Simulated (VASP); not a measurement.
# Ru6F in VASP: notebook, part 2 of 2

VASP 6.6.1.

### Step 3. Single point, PBE

INCAR

```
SYSTEM = Ru6F
ALGO = Normal
DIPOL = 0.5 0.5 0.349
EDIFF = 1E-6
ENCUT = 520
GGA = PE
IDIPOL = 3
ISIF = 2
ISMEAR = 0
LASPH = .TRUE.
LCHARG = .FALSE.
LDIPOL = .TRUE.
LREAL = .FALSE.
LWAVE = .FALSE.
NBANDS = 54
NELM = 60
PREC = Accurate
SIGMA = 0.1
```

KPOINTS

```
k-points
0
G
  10 6 1
  0 0 0
```

POSCAR

```
Ru6F
1.0
    2.7197977462      0.0000000000      0.0000000000
    0.0000000000      4.2966597640      0.0000000000
    0.0000000000      0.0000000000     20.8383397922
Ru F
6 1
Direct
    0.0000000000      0.7500000000      0.1919538716
    0.5000000000      0.2500000000      0.2296314404
    0.5000000000      0.7500000000      0.3049865779
    0.0000000000      0.2500000000      0.3407382308
    0.0000000000      0.7500000000      0.4168575090
    0.5000000000      0.2500000000      0.4481326193
    0.6666666667      0.6500000000      0.5096213872
```

Potentials or basis: VASP PAW PBE potentials, release 64 (Ru_pv, F).

Launch:

```bash
$ cat potpaw_PBE.64/Ru_pv/POTCAR potpaw_PBE.64/F/POTCAR > POTCAR
$ mpirun -np 1 vasp_std > vasp.out
```

OUTCAR:

```text
SYSTEM = Ru6F
   EDIFF = 1E-6
   ENCUT = 520
   GGA = PE
   ISIF = 2
   ISMEAR = 0
   LASPH = .TRUE.
   LREAL = .FALSE.
   NELM = 60
   PREC = Accurate

 ion  position               nearest neighbor table
   1  0.000  0.750  0.192-   2 2.66   2 2.66   2 2.66   2 2.66   3 2.72   3 2.72
   2  0.500  0.250  0.230-   3 2.66   3 2.66   1 2.66   1 2.66   1 2.66   1 2.66   4 2.69   4 2.69

   3  0.500  0.750  0.305-   4 2.65   4 2.65   4 2.65   4 2.65   2 2.66   2 2.66   5 2.70   5 2.70
                             1 2.72   1 2.72
   4  0.000  0.250  0.341-   6 2.62   6 2.62   3 2.65   3 2.65   3 2.65   3 2.65   5 2.67   5 2.67
                             2 2.69   2 2.69
   5  0.000  0.750  0.417-   7 2.18   6 2.62   6 2.62   6 2.62   6 2.62   4 2.67   4 2.67   3 2.70
                             3 2.70
   6  0.500  0.250  0.448-   7 2.19   4 2.62   4 2.62   5 2.62   5 2.62   5 2.62   5 2.62
   7  0.667  0.650  0.510-   5 2.18   6 2.19

  LATTYP: Found a simple orthorhombic cell.
 ALAT       =     2.7197977462
 B/A-ratio  =     1.5797717937
 C/A-ratio  =     7.6617240460

  Lattice vectors:

 A1 = (   2.7197977462,   0.0000000000,   0.0000000000)
 A2 = (   0.0000000000,   4.2966597640,   0.0000000000)
 A3 = (   0.0000000000,   0.0000000000,  20.8383397922)

Analysis of symmetry for initial positions (statically):
=====================================================================
 Subroutine PRICEL returns:
 Original cell was already a primitive cell.

 Routine SETGRP: Setting up the symmetry group for a
 simple orthorhombic supercell.

 Subroutine GETGRP returns: Found  1 space group operations
 (whereof  1 operations were pure point group operations)
 out of a pool of  8 trial point group operations.

The static configuration has the point symmetry C_1 .

Analysis of symmetry for dynamics (positions and initial velocities):
=====================================================================
 Subroutine PRICEL returns:
 Original cell was already a primitive cell.

 Routine SETGRP: Setting up the symmetry group for a
 simple orthorhombic supercell.

 Subroutine GETGRP returns: Found  1 space group operations
 (whereof  1 operations were pure point group operations)
 out of a pool of  8 trial point group operations.

The dynamic configuration has the point symmetry C_1 .

 Subroutine INISYM returns: Found  1 space group operations
 (whereof  1 operations are pure point group operations),
 and found     1 'primitive' translations

----------------------------------------------------------------------------------------

                                     Primitive cell

  volume of cell :     243.5178

  direct lattice vectors                    reciprocal lattice vectors
     2.719797746  0.000000000  0.000000000     0.367674398  0.000000000  0.000000000
     0.000000000  4.296659764  0.000000000     0.000000000  0.232738931  0.000000000
     0.000000000  0.000000000 20.838339792     0.000000000  0.000000000  0.047988468

  length of vectors
     2.719797746  4.296659764 20.838339792     0.367674398  0.232738931  0.047988468

  position of ions in fractional coordinates (direct lattice)
     0.000000000  0.750000000  0.191953872
     0.500000000  0.250000000  0.229631440
     0.500000000  0.750000000  0.304986578
[... 69 lines left out ...]
   number of dos      NEDOS =    301   number of ions     NIONS =      7
   total plane-waves  NPLWV = 102400
   dimension x,y,z NGX =    20 NGY =   32 NGZ =  160
   dimension x,y,z NGXF=    40 NGYF=   64 NGZF=  320
   ions per type =               6   1
   NGX,Y,Z   is equivalent  to a cutoff of  12.22, 12.38, 12.76 a.u.
   NGXF,Y,Z  is equivalent  to a cutoff of  24.45, 24.76, 25.53 a.u.
 SYSTEM =  Ru6F
   PREC   = accura    normal or accurate (medium, high low for compatibility)
   ISTART =      0    job   : 0-new  1-cont  2-samecut
   ICHARG =      2    charge: 1-file 2-atom 10-const
   ISPIN  =      1    spin polarized calculation?
   LNONCOLLINEAR =      F non collinear calculations
   LSORBIT =      F    spin-orbit coupling
   LASPH  =      T    aspherical Exc in radial PAW
   ENCUT  =  520.0 eV  38.22 Ry    6.18 a.u.   5.06  7.99 38.75*2*pi/ulx,y,z
   NELM   =     60;   NELMIN=  2; NELMDL= -5     # of ELM steps
   EDIFF  = 0.1E-05   stopping-criterion for ELM
   LREAL  =      F    real-space projection
   EDIFFG = 0.1E-04   stopping-criterion for IOM
   NSW    =      0    number of steps for IOM
   IBRION =     -1    ionic relax: 0-MD 1-quasi-New 2-CG
   NFREE  =      0    steps in history (QN), initial steepest desc. (CG)
   ISIF   =      2    stress and relaxation
   ISYM   =      2    0-nonsym 1-usesym 2-fastsym
   POTIM  = 0.5000    time-step for ionic-motion
   TEBEG  =    0.0;   TEEND  =   0.0 temperature during run
   PSTRESS=    0.0 pullay stress
   NELECT =      91.0000    total number of electrons
   NUPDOWN=      -1.0000    fix difference up-down
   EMIN   =  10.00;   EMAX   =-10.00  energy-range for DOS
   EFERMI =   0.00;   METHOD = LEGACY
   ISMEAR =     0;   SIGMA  =   0.10  broadening in eV -4-tet -1-fermi 0-gaus
   EFERMI_NEDOS =   21; number of points for ismear=-14 and -15
   IALGO  =     38    algorithm
   IMIX   =      4    mixing-type and parameters
     AMIX     =   0.40;   BMIX     =  1.00
     AMIX_MAG =   1.60;   BMIX_MAG =  1.00
  volume/ion in A,a.u.               =      34.79       234.76
  Fermi-wavevector in a.u.,A,eV,Ry     =   1.179175  2.228318 18.918283  1.390455
  Thomas-Fermi vector in A             =   2.315491
   LORBIT       =      0    0 simple, 1 ext, 2 COOP (PROOUT), +10 PAW based schemes
   GGA     = PE    functional components
   LHFCALC =     F    Hartree Fock is set to
   AEXX    =    0.0000 exact exchange contribution
   IVDW    =     0    specifies the selected vdW correction
   LEPSILON=     F    determine dielectric tensor
   LRPA    =     F    only Hartree local field effects (RPA)
 non-spin polarized calculation
 Gauss-broadening in eV      SIGMA  =   0.10
  energy-cutoff  :      520.00
  volume of cell :      243.52
 maximum number of plane-waves:      6614
   NGX = 11   NGY = 15   NGZ = 77

 dipolmoment           0.000000      0.000000     -0.055938 electrons x Angstroem

 number of electron      91.0000044 magnetization

 dipolmoment           0.000000      0.000000      0.090749 electrons x Angstroem

 Free energy of the ion-electron system (eV)
  ---------------------------------------------------
  ext. energy  EPLUGINS =         0.00000000
  ---------------------------------------------------
  free energy    TOTEN  =       -55.50544027 eV

  energy without entropy =      -55.45919276  energy(sigma->0) =      -55.48231652

 E-fermi :   1.0191     XC(G=0):  -5.9642

 val. band max:        1.0150354579   @ k =   0.1000  -0.3333   0.0000
 cond. band min:       1.0211846056   @ k =   0.4000   0.5000   0.0000
 fundamental gap:      0.0061491477
 Fermi energy:         1.0190606213

 k-point     1 :       0.0000    0.0000    0.0000
  band No.  band energies     occupation
      1     -42.6975      2.00000
      2     -42.4775      2.00000
      3     -42.4296      2.00000
      4     -42.2891      2.00000
      5     -42.1373      2.00000
      6     -42.0610      2.00000
[... 1357 lines left out ...]
     53       2.9233      0.00000
     54       3.1646      0.00000

 [... further k-points ...]

------------------------ aborting loop because EDIFF is reached ----------------------------------------

 vacuum level on the upper side and lower side of the slab       (xc-potential included)         0.674        -0.696

  FORCE on cell =-STRESS in cart. coord.  units (eV):
  Direction    XX          YY          ZZ          XY          YZ          ZX
  --------------------------------------------------------------------------------------
  -------------------------------------------------------------------------------------
  Total       -2.5167217     -3.5975250     -0.9874903     -0.5202028     -1.0564208      0.0150340
  in kB      -16.5582751    -23.6692076     -6.4969982     -3.4225720     -6.9505123      0.0989132
  external PRESSURE =     -15.5748270 kB  Pullay stress =       0.0000000 kB

 VOLUME and BASIS-vectors are now :
 -----------------------------------------------------------------------------
  energy-cutoff  :      520.00
  volume of cell :      243.52
      direct lattice vectors                 reciprocal lattice vectors
     2.719797746  0.000000000  0.000000000     0.367674398  0.000000000  0.000000000
     0.000000000  4.296659764  0.000000000     0.000000000  0.232738931  0.000000000
     0.000000000  0.000000000 20.838339792     0.000000000  0.000000000  0.047988468

 POSITION                                       TOTAL-FORCE (eV/Angst)
 -----------------------------------------------------------------------------------
      0.00000      3.22249      4.00000         0.085086     -0.008831      0.875139
      1.35990      1.07416      4.78514        -0.012503     -0.018412     -0.549209
      1.35990      3.22249      6.35541        -0.061068      0.073622     -0.046208
      0.00000      1.07416      7.10042         0.065502     -0.004047     -0.262693
      0.00000      3.22249      8.68662        -0.348921      0.459581     -0.812470
      1.35990      1.07416      9.33834         0.153764      0.027813      0.760743
      1.81320      2.79283     10.61966         0.118140     -0.529725      0.034698
 -----------------------------------------------------------------------------------
    total drift:                                0.000411     -0.000288      0.000677

  FREE ENERGIE OF THE ION-ELECTRON SYSTEM (eV)
  ---------------------------------------------------
  free  energy   TOTEN  =       -55.5054402721 eV

  energy  without entropy=      -55.4591927592  energy(sigma->0) =      -55.48231652

 vacuum level on the upper side and lower side of the slab         7.121         5.716
```

Wall time 6.4 min (1 thread of Intel Xeon 6975P-C (Granite Rapids), shared host); peak memory 0.49 GiB.

What came out:

| Property | Result |
| --- | --- |
| Free energy | -55.5054 eV |
| Largest force | 0.997 eV/Å |
| Band gap on the k mesh | zero (an odd number of electrons rules out a gap without spin polarisation) |

Forces on the atoms (eV/Å):
```
Ru   0.085 -0.009  0.875
Ru  -0.013 -0.018 -0.549
Ru  -0.061  0.074 -0.046
Ru   0.066 -0.004 -0.263
Ru  -0.349  0.460 -0.812
Ru   0.154  0.028  0.761
F    0.118 -0.530  0.035
```

Levels at points of the mesh, in eV from the Fermi level:
| k point | band 43 | band 44 | band 45 | band 46 | band 47 | band 48 | band 49 | band 50 |
| --- | --- | --- | --- | --- | --- | --- | --- | --- |
| (0.00, 0.00, 0.00) | -1.25 | -1.21 | -0.94 | -0.52 | -0.29 | -0.13 | 0.02 | 0.94 |
| (0.50, 0.00, 0.00) | 0.00 | 0.16 | 0.37 | 0.58 | 1.03 | 1.18 | 1.32 | 1.40 |
| (0.00, 0.50, 0.00) | -0.92 | -0.74 | -0.33 | 0.10 | 0.18 | 0.39 | 0.41 | 0.59 |
| (0.50, 0.50, 0.00) | 0.06 | 0.33 | 0.46 | 0.87 | 1.10 | 1.22 | 1.31 | 1.50 |

### Step 4. Single point, PBE

INCAR

```
ALGO = Normal
DIPOL = 0.5 0.5 0.349
EDIFF = 1E-6
ENCUT = 520
GGA = PE
IDIPOL = 3
ISIF = 2
ISMEAR = 0
LASPH = True
LCHARG = False
LDIPOL = True
LREAL = False
LWAVE = False
NBANDS = 54
NELM = 60
PREC = Accurate
SIGMA = 0.1
```

KPOINTS

```
k-points
0
Gamma
  10 6 1
```

POSCAR, as its differences from that of step 3:

```diff
@@ -14,2 +14,2 @@
     0.5000000000      0.2500000000      0.4481326193
-    0.6666666667      0.6500000000      0.5096213872
+    0.8333333333      0.5500000000      0.5137337089
```

Potentials or basis: VASP PAW PBE potentials, release 64 (Ru_pv, F).

Launch:

```bash
$ cat potpaw_PBE.64/Ru_pv/POTCAR potpaw_PBE.64/F/POTCAR > POTCAR
$ mpirun -np 1 vasp_std > vasp.out
```

OUTCAR:

```text
EDIFF = 1E-6
   ENCUT = 520
   GGA = PE
   ISIF = 2
   ISMEAR = 0
   LASPH = True
   LREAL = False
   NELM = 60
   PREC = Accurate

 ion  position               nearest neighbor table
   1  0.000  0.750  0.192-   2 2.66   2 2.66   2 2.66   2 2.66   3 2.72   3 2.72
   2  0.500  0.250  0.230-   3 2.66   3 2.66   1 2.66   1 2.66   1 2.66   1 2.66   4 2.69   4 2.69

   3  0.500  0.750  0.305-   4 2.65   4 2.65   4 2.65   4 2.65   2 2.66   2 2.66   5 2.70   5 2.70
                             1 2.72   1 2.72
   4  0.000  0.250  0.341-   6 2.62   6 2.62   3 2.65   3 2.65   3 2.65   3 2.65   5 2.67   5 2.67
                             2 2.69   2 2.69
   5  0.000  0.750  0.417-   7 2.24   6 2.62   6 2.62   6 2.62   6 2.62   4 2.67   4 2.67   3 2.70
                             3 2.70
   6  0.500  0.250  0.448-   7 2.09   7 2.61   4 2.62   4 2.62   5 2.62   5 2.62   5 2.62   5 2.62

   7  0.833  0.550  0.514-   6 2.09   5 2.24   6 2.61

  LATTYP: Found a simple orthorhombic cell.
 ALAT       =     2.7197977462
 B/A-ratio  =     1.5797717937
 C/A-ratio  =     7.6617240460

  Lattice vectors:

 A1 = (   2.7197977462,   0.0000000000,   0.0000000000)
[... 203 lines left out ...]
      4     -42.3438      2.00000
      5     -42.2109      2.00000
      6     -42.1266      2.00000
[... 1357 lines left out ...]
     53       2.8152      0.00000
     54       3.1753      0.00000

 [... further k-points ...]

------------------------ aborting loop because EDIFF is reached ----------------------------------------

 vacuum level on the upper side and lower side of the slab       (xc-potential included)         0.809        -0.831

  FORCE on cell =-STRESS in cart. coord.  units (eV):
  Direction    XX          YY          ZZ          XY          YZ          ZX
  --------------------------------------------------------------------------------------
  -------------------------------------------------------------------------------------
  Total       -2.6308208     -2.8706907     -1.1188444     -0.5363173     -0.0101322      0.1441791
  in kB      -17.3089675    -18.8871439     -7.3612164     -3.5285942     -0.0666630      0.9485982
  external PRESSURE =     -14.5191093 kB  Pullay stress =       0.0000000 kB

 VOLUME and BASIS-vectors are now :
 -----------------------------------------------------------------------------
  energy-cutoff  :      520.00
  volume of cell :      243.52
      direct lattice vectors                 reciprocal lattice vectors
     2.719797746  0.000000000  0.000000000     0.367674398  0.000000000  0.000000000
     0.000000000  4.296659764  0.000000000     0.000000000  0.232738931  0.000000000
     0.000000000  0.000000000 20.838339792     0.000000000  0.000000000  0.047988468

 POSITION                                       TOTAL-FORCE (eV/Angst)
 -----------------------------------------------------------------------------------
      0.00000      3.22249      4.00000         0.025242     -0.009216      0.828665
      1.35990      1.07416      4.78514        -0.028416      0.004758     -0.529842
      1.35990      3.22249      6.35541        -0.040978      0.031647     -0.157170
      0.00000      1.07416      7.10042        -0.028950     -0.089680     -0.118002
      0.00000      3.22249      8.68662        -0.016116      0.569488     -0.330768
      1.35990      1.07416      9.33834         0.124009     -0.674902      0.265066
      2.26650      2.36316     10.70536        -0.034792      0.167904      0.042051
 -----------------------------------------------------------------------------------
    total drift:                                0.000191      0.000790      0.000754

  FREE ENERGIE OF THE ION-ELECTRON SYSTEM (eV)
  ---------------------------------------------------
  free  energy   TOTEN  =       -55.5912296923 eV

  energy  without entropy=      -55.5493340308  energy(sigma->0) =      -55.57028186

 vacuum level on the upper side and lower side of the slab         7.288         5.607
```

Run time: 6.2 min. Hardware: 1 thread of Intel Xeon 6975P-C (Granite Rapids), shared host; peak memory 0.49 GiB.

Results:

| Property | Result |
| --- | --- |
| Free energy | -55.5912 eV |
| Largest force | 0.829 eV/Å |
| Band gap on the k mesh | zero (an odd number of electrons rules out a gap without spin polarisation) |

Forces on the atoms (eV/Å):
```
Ru   0.025 -0.009  0.829
Ru  -0.028  0.005 -0.530
Ru  -0.041  0.032 -0.157
Ru  -0.029 -0.090 -0.118
Ru  -0.016  0.569 -0.331
Ru   0.124 -0.675  0.265
F   -0.035  0.168  0.042
```

### Step 5. Summary

| cell | gap on the mesh (eV) | largest force (eV/Å) |
| --- | --- | --- |
| as given, atomic positions A | none | 1.01 |
| as given, atomic positions B | none | 1.00 |
| as given, atomic positions C | none | 0.83 |

Alike in all rows: task single point; level PBE; potentials or basis VASP PAW PBE potentials, release 64 (Ru_pv, F); no spin polarisation; k mesh 10 × 6 × 1; cutoff (eV) 520; smearing gaussian 0.1 eV.

Absolute energies hang on the potentials; compare differences alone.

The gap in the log of VASP goes by the Fermi energy; the results here count the filled bands.